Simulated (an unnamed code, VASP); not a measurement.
SnO: VASP beside the unnamed code

The input INCAR:

```
PREC     = Accurate       # precision mode
ENCUT    = 520            # plane-wave cutoff, eV
EDIFF    = 1E-7           # SCF threshold, eV
ISMEAR   = 0              # smearing method
SIGMA    = 0.15           # smearing width, eV
LREAL    = F              # projectors in reciprocal space
LASPH    = T              # aspherical terms in the spheres
NELM     = 60             # most SCF steps
ALGO     = Normal         # electronic algorithm
ISIF     = 2              # what is computed and relaxed
LWAVE    = F              # write WAVECAR
LCHARG   = F              # write CHGCAR
NBANDS   = 28             # bands
```

KPOINTS

```
regular mesh
0
Gamma
  10 10 8
```

The input POSCAR:

```
SnO
1.0
    3.6528000000      0.0000000000      0.0000000000
    0.0000000000      3.6528000000      0.0000000000
    0.0000000000      0.0000000000      4.5398000000
Sn O
2 2
Direct
    0.0000000000      0.5000000000      0.2455950842
    0.5000000000      0.0000000000      0.7544049158
    0.0000000000      0.0000000000      0.0000000000
    0.5000000000      0.5000000000      0.0000000000
```

Input for the unnamed code:

```yaml
crystal:
  lattice:
    - [3.6528, 0.0, 0.0]
    - [0.0, 3.6528, 0.0]
    - [0.0, 0.0, 4.5398]
  atoms:
    - { symbol: Sn, position: [0.0, 0.5, 0.2455950842] }
    - { symbol: Sn, position: [0.5, 0.0, 0.7544049158] }
    - { symbol: O, position: [0.0, 0.0, 0.0] }
    - { symbol: O, position: [0.5, 0.5, 0.0] }
basis:
  ecutwfc: 520.0
kpoints:
  mp_grid: { grid: [10, 10, 8] }
hamiltonian:
  xc: lda
  pseudopotentials: { kind: paw, paw: { folder: soft_1 } }
scf:
  occupations: { method: gaussian, width: 0.15 }
output:
  forces: true
  stress: true
  eigenvalues: true
```

Alike in both runs: task single point; functional LDA; k mesh 10 × 10 × 8; occupations gaussian, width 0.15 eV; no spin polarisation.

```csv
,VASP,unnamed code
version,VASP 6.6.1,unnamed code
potentials or method,"VASP PAW LDA potentials, release 64 (Sn_d, O), cutoff 520 eV","scalar-relativistic, plane waves, PAW"
valence electrons in the cell,40,40
```

VASP gave:

| Quantity | Value |
| --- | --- |
| gap on the k mesh at the Fermi level (eV) | none |
| pressure (GPa) | 11.9 |
| traceless stress, the component that is largest in VASP (GPa) | -1.88 |
| rms of the force components (eV/Å) | 0.636 |

Problem. Which values does the unnamed code return?

Solution. gap on the k mesh at the Fermi level (eV): none; pressure (GPa): 11.1; traceless stress, the component that is largest in VASP (GPa): -1.85; rms of the force components (eV/Å): 0.564.

LDA's correlation is that of Perdew and Zunger in VASP and of Perdew and Wang (1992) in the unnamed code. Atom by atom the forces differ by 0.073 eV/Å (rms over components). A gap of «none» marks a metal or a gap that the smearing closes.

Time and hardware:

- unnamed code: 13 s of wall time on 1 thread of an AMD EPYC 7R43 (Zen 3), started by `dft run input.yaml --threads 1 --pin off --max-ram 2048MiB --backend cpu --events-out ev --progress --plain --runs-dir out`.

Each time is that of a single run on a host shared with other jobs, which can slow it. A time includes anything else that the run computed. The unnamed code was a development build. These times show the scale of the cost.
